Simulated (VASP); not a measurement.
Crystal: ZnS.

```xyz
4
Lattice="3.8237 0.0000 0.0000 -1.9118 3.3114 0.0000 0.0000 0.0000 6.2547" Properties=species:S:1:pos:R:3 pbc="T T T"
Zn    0.0000    2.2076    0.0000
Zn    1.9118    1.1038    3.1274
S     0.0000    2.2076    2.4081
S     1.9118    1.1038    5.5354
```

- Program: VASP 6.6.1
- Task: relaxation of cell and atoms
- Functional: PBE
- Potentials or basis: VASP PAW PBE potentials, release 64 (Zn, S)
- Cutoff: 600 eV
- k mesh: 6 × 6 × 4
- Occupations: gaussian, width 0.05 eV
- Spin: no spin polarisation

At the start: pressure 1.7 GPa; volume 19.80 Å³/atom.

Q: Where does the relaxation end?

A: Over 6 steps the energy falls by 7.2 meV/atom and the volume is 20.22 Å³/atom (+2.1 %); space group P6_3mc (No. 186, to 0.1 Å) before and after.

The path:
```csv
step,energy change (eV),largest force (eV/Å),pressure (GPa),volume (Å³)
1,0.0000,0.3120,1.73,79.19
2,-0.0227,0.1006,-0.59,81.67
3,-0.0230,0.1219,-0.37,81.41
4,-0.0263,0.0631,-0.10,81.07
5,-0.0274,0.0073,0.15,80.77
6,-0.0289,0.0120,0.03,80.88
```

Final structure:
```cif
data_structure
_symmetry_space_group_name_H-M 'P 1'
_symmetry_Int_Tables_number 1
_cell_length_a 3.8521
_cell_length_b 3.8521
_cell_length_c 6.2940
_cell_angle_alpha 90.000
_cell_angle_beta 90.000
_cell_angle_gamma 120.000
_cell_volume 80.88
loop_
_atom_site_label
_atom_site_type_symbol
_atom_site_fract_x
_atom_site_fract_y
_atom_site_fract_z
_atom_site_occupancy
Zn1 Zn 0.33333 0.66667 0.00476 1
Zn2 Zn 0.66667 0.33333 0.50476 1
S1 S 0.33333 0.66667 0.38024 1
S2 S 0.66667 0.33333 0.88024 1
```

Time and hardware: the PBE cell relaxation behind this (4 atoms in its input) took 5.1 min of wall time on one MPI rank of virtual AMD Turin. Launch command: `mpirun -np 1 vasp_std > vasp.out`. The host was shared, so the time is rough.
